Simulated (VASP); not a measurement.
# TeRu (F-43m) in VASP: a series of runs, part 2 of 2

VASP 6.6.1. Earlier steps stand in the parts before.

**3. Single point, PBE**

This run uses another cell than the first one, of 25.57 Å³/atom.

INCAR reads:

```
SYSTEM = TeRu
PREC = Accurate
ENCUT = 500
EDIFF = 1E-6
ISMEAR = 0
SIGMA = 0.1
LREAL = .False.
LASPH = .True.
NELM = 120
ALGO = Normal
ISIF = 2
LWAVE = .False.
LCHARG = .False.
GGA = PE
NBANDS = 17
GGA_COMPAT = .False.
```

KPOINTS reads:

```
Automatic mesh
0
Gamma
  16 16 16
  0 0 0
```

POSCAR reads:

```
TeRu
1.0
    0.0000000000      2.9460310082      2.9460310082
    2.9460310082      0.0000000000      2.9460310082
    2.9460310082      2.9460310082      0.0000000000
Te Ru
1 1
Direct
    0.2500000000      0.2500000000      0.2500000000
    0.5000000000      0.5000000000      0.5000000000
```

Potentials or basis: VASP PAW PBE potentials, release 64 (Te, Ru_pv).

Launch:

```sh
> cat potpaw_PBE.64/Te/POTCAR potpaw_PBE.64/Ru_pv/POTCAR > POTCAR
> mpirun -np 1 vasp_std > vasp.out
```

OUTCAR:

```text
SYSTEM = TeRu
   PREC = Accurate
   ENCUT = 500
   EDIFF = 1E-6
   ISMEAR = 0
   LREAL = .False.
   LASPH = .True.
   NELM = 120
   ISIF = 2
   GGA = PE

 ion  position               nearest neighbor table
   1  0.250  0.250  0.250-   2 2.55   2 2.55   2 2.55   2 2.55
   2  0.500  0.500  0.500-   1 2.55   1 2.55   1 2.55   1 2.55

  LATTYP: Found a face centered cubic cell.
 ALAT       =     5.8920620164

  Lattice vectors:

 A1 = (   0.0000000000,   2.9460310082,   2.9460310082)
 A2 = (   2.9460310082,   0.0000000000,   2.9460310082)
 A3 = (   2.9460310082,   2.9460310082,   0.0000000000)

Analysis of symmetry for initial positions (statically):
=====================================================================
 Subroutine PRICEL returns:
 Original cell was already a primitive cell.

 Routine SETGRP: Setting up the symmetry group for a
 face centered cubic supercell.

 Subroutine GETGRP returns: Found 24 space group operations
 (whereof 24 operations were pure point group operations)
 out of a pool of 48 trial point group operations.

The static configuration has the point symmetry T_d .

Analysis of symmetry for dynamics (positions and initial velocities):
=====================================================================
 Subroutine PRICEL returns:
 Original cell was already a primitive cell.

 Routine SETGRP: Setting up the symmetry group for a
 face centered cubic supercell.

 Subroutine GETGRP returns: Found 24 space group operations
 (whereof 24 operations were pure point group operations)
 out of a pool of 48 trial point group operations.

The dynamic configuration has the point symmetry T_d .

 Subroutine INISYM returns: Found 24 space group operations
 (whereof 24 operations are pure point group operations),
 and found     1 'primitive' translations

----------------------------------------------------------------------------------------

[... 110 lines left out ...]
   IMIX   =      4    mixing-type and parameters
     AMIX     =   0.40;   BMIX     =  1.00
     AMIX_MAG =   1.60;   BMIX_MAG =  1.00
  volume/ion in A,a.u.               =      25.57       172.55
  Fermi-wavevector in a.u.,A,eV,Ry     =   1.197211  2.262402 19.501437  1.433315
  Thomas-Fermi vector in A             =   2.333132
   LORBIT       =      0    0 simple, 1 ext, 2 COOP (PROOUT), +10 PAW based schemes
   GGA     = PE    functional components
   LHFCALC =     F    Hartree Fock is set to
   AEXX    =    0.0000 exact exchange contribution
   IVDW    =     0    specifies the selected vdW correction
   LEPSILON=     F    determine dielectric tensor
   LRPA    =     F    only Hartree local field effects (RPA)
 non-spin polarized calculation
 Gauss-broadening in eV      SIGMA  =   0.10
  energy-cutoff  :      500.00
  volume of cell :       51.14
 maximum number of plane-waves:      1316
   NGX = 15   NGY = 15   NGZ = 15

 number of electron      20.0000004 magnetization

 Free energy of the ion-electron system (eV)
  ---------------------------------------------------
  ext. energy  EPLUGINS =         0.00000000
  ---------------------------------------------------
  free energy    TOTEN  =       -11.70411634 eV

  energy without entropy =      -11.69558526  energy(sigma->0) =      -11.69985080

 E-fermi :   6.9157     XC(G=0): -10.1081

 val. band max:        6.8978472824   @ k =   0.3750   0.1250   0.0625
 cond. band min:       6.9175866565   @ k =   0.5000   0.3750   0.0625
 fundamental gap:      0.0197393741
 Fermi energy:         6.9157382145

 k-point     1 :       0.0000    0.0000    0.0000
  band No.  band energies     occupation
      1     -35.2320      2.00000
      2     -35.2320      2.00000
      3     -35.2320      2.00000
      4      -5.7700      2.00000
      5       2.7579      2.00000
      6       2.7579      2.00000
[... 457 lines left out ...]
      4      -5.6949      2.00000
      5       2.6414      2.00000
      6       2.7936      2.00000
[... 9 lines left out ...]
     16      13.7010      0.00000
     17      17.3370      0.00000

 [... further k-points ...]

------------------------ aborting loop because EDIFF is reached ----------------------------------------

  FORCE on cell =-STRESS in cart. coord.  units (eV):
  Direction    XX          YY          ZZ          XY          YZ          ZX
  --------------------------------------------------------------------------------------
  -------------------------------------------------------------------------------------
  Total       -0.0603133     -0.0603133     -0.0603133     -0.0000000      0.0000000     -0.0000000
  in kB       -1.8896523     -1.8896523     -1.8896523     -0.0000000      0.0000000     -0.0000000
  external PRESSURE =      -1.8896523 kB  Pullay stress =       0.0000000 kB

 VOLUME and BASIS-vectors are now :
 -----------------------------------------------------------------------------
  energy-cutoff  :      500.00
  volume of cell :       51.14
      direct lattice vectors                 reciprocal lattice vectors
     0.000000000  2.946031008  2.946031008    -0.169719870  0.169719870  0.169719870
     2.946031008  0.000000000  2.946031008     0.169719870 -0.169719870  0.169719870
     2.946031008  2.946031008  0.000000000     0.169719870  0.169719870 -0.169719870

 POSITION                                       TOTAL-FORCE (eV/Angst)
 -----------------------------------------------------------------------------------
      1.47302      1.47302      1.47302        -0.000000     -0.000000     -0.000000
      2.94603      2.94603      2.94603         0.000000      0.000000      0.000000
 -----------------------------------------------------------------------------------
    total drift:                               -0.000001     -0.000001     -0.000001

  FREE ENERGIE OF THE ION-ELECTRON SYSTEM (eV)
  ---------------------------------------------------
  free  energy   TOTEN  =       -11.7041163404 eV

  energy  without entropy=      -11.6955852596  energy(sigma->0) =      -11.69985080
```

It took 52 s on 1 thread of Intel Xeon 8481C, shared host; peak memory 0.26 GiB.

Results:

```yaml
Free_energy: -11.7041 eV
Pressure: -0.2 GPa
Band_gap_on_the_k_mesh: zero (bands 10 and 11 overlap by 3.29 eV)
```

Levels at points of the mesh, in eV from the Fermi level:
| k point | band 6 | band 7 | band 8 | band 9 | band 10 | band 11 | band 12 | band 13 | band 14 | band 15 |
| --- | --- | --- | --- | --- | --- | --- | --- | --- | --- | --- |
| (0.00, 0.00, 0.00) | -4.16 | -4.16 | -1.42 | -1.42 | 2.94 | 3.64 | 3.64 | 3.64 | 6.43 | 6.43 |
| (0.50, 0.00, 0.00) | -3.85 | -3.85 | -1.28 | -1.28 | -1.06 | 1.72 | 1.72 | 4.16 | 7.48 | 7.48 |
| (0.50, 0.50, 0.00) | -3.21 | -3.21 | -1.73 | -1.09 | -0.83 | -0.31 | -0.31 | 4.85 | 5.53 | 11.20 |

Caveat: spin-orbit coupling is left out, which moves the levels of the heavy elements.

**4. Single point, PBE, collinear spin, ferromagnetic start**

This run uses another cell than the first one, of 25.55 Å³/atom.

INCAR reads:

```
  PREC = Accurate
  ENCUT = 500
  EDIFF = 1E-6
  ISMEAR = 0
  SIGMA = 0.1
  LREAL = False
  LASPH = True
  NELM = 200
  ALGO = Normal
  ISIF = 2
  LWAVE = False
  LCHARG = True
  ISPIN = 2
  MAGMOM = 0 1
  LORBIT = 11
  LMAXMIX = 4
  GGA = PE
  LELF = True
  LVHAR = True
  NBANDS = 21
  GGA_COMPAT = False
```

KPOINTS reads:

```
Automatic mesh
0
Gamma
  6 6 6
```

POSCAR reads:

```
TeRu
1.0
    0.0000000000      2.9451651233      2.9451651233
    2.9451651233      0.0000000000      2.9451651233
    2.9451651233      2.9451651233      0.0000000000
Te Ru
1 1
Direct
    0.2500000000      0.2500000000      0.2500000000
    0.5000000000      0.5000000000      0.5000000000
```

Potentials or basis: VASP PAW PBE potentials, release 64 (Te, Ru_pv).

Launch:

```sh
> cat potpaw_PBE.64/Te/POTCAR potpaw_PBE.64/Ru_pv/POTCAR > POTCAR
> mpirun -np 1 vasp_std > vasp.out
```

OUTCAR:

```text
PREC = Accurate
   ENCUT = 500
   EDIFF = 1E-6
   ISMEAR = 0
   LREAL = False
   LASPH = True
   NELM = 200
   ISIF = 2
   ISPIN = 2
   LORBIT = 11
   GGA = PE

 ion  position               nearest neighbor table
   1  0.250  0.250  0.250-   2 2.55   2 2.55   2 2.55   2 2.55
   2  0.500  0.500  0.500-   1 2.55   1 2.55   1 2.55   1 2.55

  LATTYP: Found a face centered cubic cell.
 ALAT       =     5.8903302466

  Lattice vectors:

 A1 = (   0.0000000000,   2.9451651233,   2.9451651233)
 A2 = (   2.9451651233,   0.0000000000,   2.9451651233)
 A3 = (   2.9451651233,   2.9451651233,   0.0000000000)
[... 971 lines left out ...]

 VOLUME and BASIS-vectors are now :
 -----------------------------------------------------------------------------
  energy-cutoff  :      500.00
  volume of cell :       51.09
      direct lattice vectors                 reciprocal lattice vectors
     0.000000000  2.945165123  2.945165123    -0.169769768  0.169769768  0.169769768
     2.945165123  0.000000000  2.945165123     0.169769768 -0.169769768  0.169769768
     2.945165123  2.945165123  0.000000000     0.169769768  0.169769768 -0.169769768

 POSITION                                       TOTAL-FORCE (eV/Angst)
 -----------------------------------------------------------------------------------
      1.47258      1.47258      1.47258        -0.000000     -0.000000     -0.000000
      2.94517      2.94517      2.94517         0.000000      0.000000      0.000000
 -----------------------------------------------------------------------------------
    total drift:                               -0.000001     -0.000001     -0.000001

  FREE ENERGIE OF THE ION-ELECTRON SYSTEM (eV)
  ---------------------------------------------------
  free  energy   TOTEN  =       -11.6989856802 eV

  energy  without entropy=      -11.6918728672  energy(sigma->0) =      -11.69542927

 total charge

# of ion       s       p       d       tot
------------------------------------------
    1        1.346   1.952   0.131   3.429
    2        0.321   6.152   6.238  12.711
--------------------------------------------------
tot          1.667   8.104   6.369  16.140

 magnetization (x)

# of ion       s       p       d       tot
------------------------------------------
    1       -0.000   0.000   0.000   0.000
    2       -0.000  -0.000  -0.000  -0.000
--------------------------------------------------
tot         -0.000   0.000  -0.000  -0.000
```

It took 29 s on 1 thread of Intel Xeon 8481C, shared host; peak memory 0.2 GiB.

What came out:

| Property | Result |
| --- | --- |
| Free energy | -11.6990 eV |
| Pressure | 0.0 GPa |
| Band gap on the k mesh | zero (filled and empty bands overlap) |
| Net moment | 0.00 μB per cell |
| Valence electrons inside the program's atomic spheres | Te 3.43; Ru 12.71 |

Caveat: spin-orbit coupling is left out, which moves the levels of the heavy elements.

**5. The runs side by side**

```csv
task,spin,cell,k mesh,gap on the mesh (eV),pressure (GPa)
relaxation of cell and atoms,off,"relaxed from a = 3.723 Å, angles 60.0°, 2 atoms",6 × 6 × 6,none,0.2
single point,off,"a = 4.166 Å, angles 60.0°, 2 atoms",16 × 16 × 16,none,-0.2
single point,"collinear, ferromagnetic start","a = 4.165 Å, angles 60.0°, 2 atoms",6 × 6 × 6,none,0.0
```

Alike in all rows: level PBE; potentials or basis VASP PAW PBE potentials, release 64 (Te, Ru_pv); cutoff (eV) 500; smearing gaussian 0.1 eV.

Caveats: spin-orbit coupling is left out, which moves the levels of the heavy elements; the volume moved by over 15 % at a fixed basis, so the end points are rough (at least some runs).

Total energies depend on the potentials used, so only differences within one code and one set of settings carry meaning.

The gap in the log of VASP goes by the Fermi energy; the results here count the filled bands.